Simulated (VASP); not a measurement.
Si: single point with LDA

Si:

```xyz
4
Lattice="-3.3020 3.3020 1.9078 3.3020 -3.3020 1.9078 3.3020 3.3020 -1.9078" Properties=species:S:1:pos:R:3 pbc="T T T"
Si    1.1808    1.1808    0.0000
Si    2.1212    2.1212    1.9078
Si    2.1212   -2.1212    1.9078
Si   -2.1212    2.1212    1.9078
```

```json
{
  "Program": "VASP 6.6.1",
  "Task": "single point",
  "Functional": "LDA",
  "Potentials or basis": "VASP PAW LDA potentials, release 64 (Si)",
  "Cutoff": "500 eV",
  "k mesh": "8 × 8 × 8",
  "Occupations": "gaussian, width 0.01 eV",
  "Spin": "no spin polarisation"
}
```

```
Pressure               : 0.0 GPa
Largest force          : 0.003 eV/Å
Band gap on the k mesh : 0.15 eV (least direct gap 0.27 eV)
```

Forces in eV/Å, atoms in the order of the input:
```
Si   0.002  0.002  0.000
Si  -0.002 -0.002  0.000
Si  -0.002  0.002  0.000
Si   0.002 -0.002  0.000
```

Levels at points of the mesh, in eV from the valence-band top:
| k point | band 6 | band 7 | band 8 | band 9 | band 10 | band 11 |
| --- | --- | --- | --- | --- | --- | --- |
| (0.00, 0.00, 0.00) | -1.51 | -1.51 | -0.57 | 1.37 | 1.56 | 1.56 |
| (0.50, 0.00, 0.00) | -3.59 | -2.44 | -1.45 | 0.71 | 2.32 | 2.92 |
| (0.50, 0.50, 0.00) | -2.04 | -1.96 | -1.65 | 1.55 | 1.84 | 1.87 |
| (0.50, 0.50, 0.50) | -0.22 | 0.00 | 0.00 | 0.27 | 3.33 | 3.47 |

Run time: 82 s on 1 thread of Intel Xeon 8259CL, on a shared host, peak memory 0.21 GiB.

A k mesh can miss the band edges.
